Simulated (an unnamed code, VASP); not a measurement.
**Ta3N5: VASP beside the unnamed code**

```xyz
16
Lattice="1.9431 -5.1059 0.0000 1.9431 5.1059 0.0000 0.0000 0.0000 10.2624" Properties=species:S:1:pos:R:3 pbc="T T T"
Ta    1.9431   -3.0932    2.5656
Ta    1.9431    3.0932    7.6968
Ta    1.9431   -3.7319    5.7373
Ta    1.9431    3.7319    0.6061
Ta    1.9431    3.7319    4.5251
Ta    1.9431   -3.7319    9.6563
N     1.9431    2.6879    2.5656
N     1.9431   -2.6879    7.6968
N     1.9431   -4.6258    1.2263
N     1.9431    4.6258    6.3575
N     1.9431    4.6258    9.0361
N     1.9431   -4.6258    3.9049
N     1.9431   -1.9543    0.7572
N     1.9431    1.9543    5.8884
N     1.9431    1.9543    9.5052
N     1.9431   -1.9543    4.3740
```

Alike in both runs: task single point; functional PBEsol; k mesh 6 × 6 × 2; occupations gaussian, width 0.1 eV; no spin polarisation.

|  | VASP | unnamed code |
| --- | --- | --- |
| version | VASP 6.6.1 | unnamed code |
| potentials or method | VASP PAW PBE potentials, release 64 (Ta_pv, N) | scalar-relativistic, plane waves, PAW |
| plane-wave cutoff (eV) | 520 | 420 |
| valence electrons in the cell | 116 | 128 |

```tsv
	VASP	unnamed code	unnamed code less VASP
gap on the k mesh at the Fermi level (eV)	1.16	1.18	+0.023
least direct gap on the mesh (eV)	1.39	1.41	+0.023
pressure (GPa)	-0.2	-1.0	-0.81
traceless stress, the component that is largest in VASP (GPa)	-0.38	-0.36	+0.026
rms of the force components (eV/Å)	0.059	0.063	+0.0037
```

VASP's potentials were made for PBE, not for PBEsol. Atom by atom the forces differ by 0.019 eV/Å (rms over components). The functional is the same, so the differences come from potentials, cutoffs and numerics. VASP's potentials hold 116 valence electrons a cell and the unnamed code's 128, so a difference there can come from the potentials and not from the codes.

Neither program's run includes spin-orbit coupling.

How long it took:

- unnamed code: 9.3 s of wall time on 4 threads of an Intel Xeon at 2.7 GHz, started by `dft run input.yaml --threads 4 --pin off --max-ram 10240MiB --backend cpu --events-out ev --progress --plain --runs-dir out`.

Each run was timed once on a shared host, so it is rough. A time includes anything else that the run computed. The unnamed code was a development build.
